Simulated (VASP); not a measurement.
Set up this calculation in VASP 6.6.1, as the native input.

* Task: single point
* Functional: r2SCAN
* Potentials or basis: VASP PAW PBE potentials, release 64 (Mn_pv)
* Cutoff: 520 eV
* k mesh: 11 × 11 × 11
* Occupations: fermi-dirac, width 0.05 eV
* Spin: collinear spin, antiferromagnetic start
* Starting moments: [3.833, -3.833] μB
* Dipole correction: no
* Further INCAR settings: ALGO = Normal; EDIFF = 1e-06; NBANDS = 24

Mn:

```
Mn
1.0
     2.97309    0.00000    0.00000
     0.00000    2.97309    0.00000
     0.00000    0.00000    2.97309
Mn
2
Direct
  0.00000 0.00000 0.00000
  0.50000 0.50000 0.50000
```

This isn't the form of Mn at room conditions, which is a 58-atom cubic cell.

These files were run (other wordings do the same):

POSCAR

```
Mn
1.0
    2.9730918602      0.0000000000      0.0000000000
    0.0000000000      2.9730918602      0.0000000000
    0.0000000000      0.0000000000      2.9730918602
Mn
2
Direct
    0.0000000000      0.0000000000      0.0000000000
    0.5000000000      0.5000000000      0.5000000000
```

INCAR.step1

```
SYSTEM = Mn
ALGO = Normal ; EDIFF = 1E-4
ENCUT = 520 ; GGA = PE
ISMEAR = -1 ; ISPIN = 2
LASPH = .TRUE. ; LCHARG = .FALSE.
LMAXMIX = 4 ; LREAL = .FALSE.
LWAVE = .TRUE. ; MAGMOM = 3.833 -3.833
NBANDS = 24 ; NELM = 150
PREC = Accurate ; SIGMA = 0.05
```

INCAR.step2

```
SYSTEM = Mn
ALGO = Normal ; EDIFF = 1E-6
ENCUT = 520 ; ISIF = 2
ISMEAR = -1 ; ISPIN = 2
ISTART = 1 ; LASPH = .TRUE.
LCHARG = .FALSE. ; LMAXMIX = 4
LMIXTAU = .TRUE. ; LORBIT = 11
LREAL = .FALSE. ; LWAVE = .FALSE.
MAGMOM = 3.833 -3.833 ; METAGGA = R2SCAN
NBANDS = 24 ; NELM = 150
PREC = Accurate ; SIGMA = 0.05
```

KPOINTS

```
k-points
0
G
  11 11 11
  0 0 0
```

Potentials or basis: VASP PAW PBE potentials, release 64 (Mn_pv).

Command:

```bash
$ cat potpaw_PBE.64/Mn_pv/POTCAR > POTCAR
$ cp INCAR.step1 INCAR
$ mpirun -np 1 vasp_std > vasp.out
$ cp INCAR.step2 INCAR
$ mpirun -np 1 vasp_std > vasp.out
```

It gave:

The pressure is 13.6 GPa. The band gap on the k mesh is zero (filled and empty bands overlap), the net moment is 0.00 μB per cell and the site moments are Mn +3.58, -3.58 μB. The valence electrons inside the program's atomic spheres are Mn 11.69.

Caveat: the cell stands under pressure; the antiferromagnetic order is the one typed at the start, and another may lie lower; the PAW data sets were made with another functional, which shifts forces and pressure a little.

It took 68 s on 1 thread of Intel(R) Xeon(R) 6975P-C (Granite Rapids), on a shared host, peak memory 0.18 GiB.
